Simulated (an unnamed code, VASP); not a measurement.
**One calculation of HfPb4O, two programs**

```
Hf Pb O
1.0
     0.00000    4.10987    4.10987
     4.10987    0.00000    4.10987
     4.10987    4.10987    0.00000
Hf Pb O
1 4 1
Direct
  0.00000 0.00000 0.00000
  0.87153 0.37616 0.37616
  0.37616 0.37616 0.37616
  0.37616 0.87153 0.37616
  0.37616 0.37616 0.87153
  0.75000 0.75000 0.75000
```

Change from the starting cell: species swapped into the TbCu4Ag type (F-43m, No. 216).

Alike in both runs: task relaxation of cell and atoms; functional PBE; k mesh 4 × 4 × 4; occupations gaussian, width 0.1 eV; no spin polarisation.

|  | VASP | unnamed code |
| --- | --- | --- |
| version | VASP 6.6.1 | unnamed code |
| potentials or method | VASP PAW PBE potentials, release 64 (Hf_pv, Pb_d, O), cutoff 600 eV | scalar-relativistic, plane waves, PAW |
| valence electrons in the cell | 72 | 88 |

The unnamed code gave:

```
gap on the k mesh at the Fermi level, each at its own relaxed structure (eV) : none
relaxed volume (Å³/atom)                                                     : 27.65
relaxed cell length with the largest relative difference (Å)                 : 6.167
```

Q: Estimate VASP's values.

A: gap on the k mesh at the Fermi level, each at its own relaxed structure (eV): none; relaxed volume (Å³/atom): 27.72; relaxed cell length with the largest relative difference (Å): 6.173.

A gap of «none» marks a metal or a gap that the smearing closes. VASP's potentials hold 72 valence electrons a cell and the unnamed code's 88, so a difference there can come from the potentials and not from the codes.

Neither program's run includes spin-orbit coupling. Noted on VASP's run: the volume moved by over 15 %.

Run times:

|  | VASP | unnamed code |
| --- | --- | --- |
| wall time | not given | 42 s |
| run on | 1 core | 1 thread |
| processor | Intel Xeon 6975P-C (Granite Rapids) | Intel Xeon at 2.7 GHz |
| launch command | `mpirun -np 1 vasp_std > vasp.out` | `dft run input.yaml --threads 1 --pin off --max-ram 2560MiB --backend cpu --events-out ev --progress --plain --runs-dir out` |

Each run was timed once on a shared host, so it is rough. The unnamed code's time covers its whole relaxation, of 5 steps. The unnamed code was a development build.
